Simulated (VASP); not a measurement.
**PbSe: relaxation of cell and atoms with PBE**

Crystal: PbSe.

```
CELL_PARAMETERS angstrom
0.00000 3.06065 3.06065
3.06065 0.00000 3.06065
3.06065 3.06065 0.00000
ATOMIC_POSITIONS crystal
Pb 0.00000 0.00000 0.00000
Se 0.50000 0.50000 0.50000
```

- Program: VASP 6.6.1
- Task: relaxation of cell and atoms
- Functional: PBE
- Potentials or basis: VASP PAW PBE potentials, release 64 (Pb_d, Se)
- Cutoff: 500 eV
- k mesh: 6 × 6 × 6
- Occupations: gaussian, width 0.01 eV
- Spin: no spin polarisation
- Target pressure: 10 GPa
- Dipole correction: no
- Further INCAR settings: ALGO = Normal; EDIFF = 1e-07; IBRION = 2; EDIFFG = -0.01; NSW = 80; ISIF = 3

```json
{
 "Relaxed volume": "25.63 Å³/atom",
 "Relaxed cell": "a = 4.170 Å, b = 4.170 Å, c = 4.170 Å, α = 60.00°, β = 60.00°, γ = 60.00°",
 "Space group after relaxing (to 0.1 Å)": "Fm-3m (No. 225)",
 "Energy change on relaxing (the run minimises the enthalpy)": "+112.1 meV/atom",
 "Ionic steps": "4",
 "Pressure after relaxing": "10.0 GPa",
 "Band gap on the k mesh": "0.14 eV"
}
```

The path:
| step | energy change (eV) | largest force (eV/Å) | pressure (GPa) | volume (Å³) |
| --- | --- | --- | --- | --- |
| 1 | 0.0000 | 0.0000 | 2.37 | 57.34 |
| 2 | 0.6322 | 0.0000 | 19.68 | 46.75 |
| 3 | 0.2158 | 0.0000 | 9.74 | 51.40 |
| 4 | 0.2243 | 0.0000 | 9.97 | 51.26 |

Final structure:
```
Pb Se
1.0
     0.00000    2.94845    2.94845
     2.94845    0.00000    2.94845
     2.94845    2.94845    0.00000
Pb Se
1 1
Cartesian
  5.8969 2.9484 2.9484
  2.9484 2.9484 2.9484
```

Levels at points of the mesh, in eV from the valence-band top:
```
           k point  band 8  band 9  band 10  band 11  band 12  band 13
(0.00, 0.00, 0.00)   -2.42   -2.42    -2.42     4.97     4.97     4.97
(0.50, 0.00, 0.00)   -1.91   -1.91     0.00     0.14     1.44     1.44
(0.50, 0.50, 0.00)   -5.98   -3.98    -3.98     3.19     6.06     6.06
```

It took 61 s on 1 thread of Intel Xeon 8481C, on a shared host, peak memory 0.19 GiB.

Caveat: the cell is relaxed towards a set pressure, so the run minimises the enthalpy, not the energy; spin-orbit coupling is left out, which moves the levels of the heavy elements. A k mesh can miss the band edges.
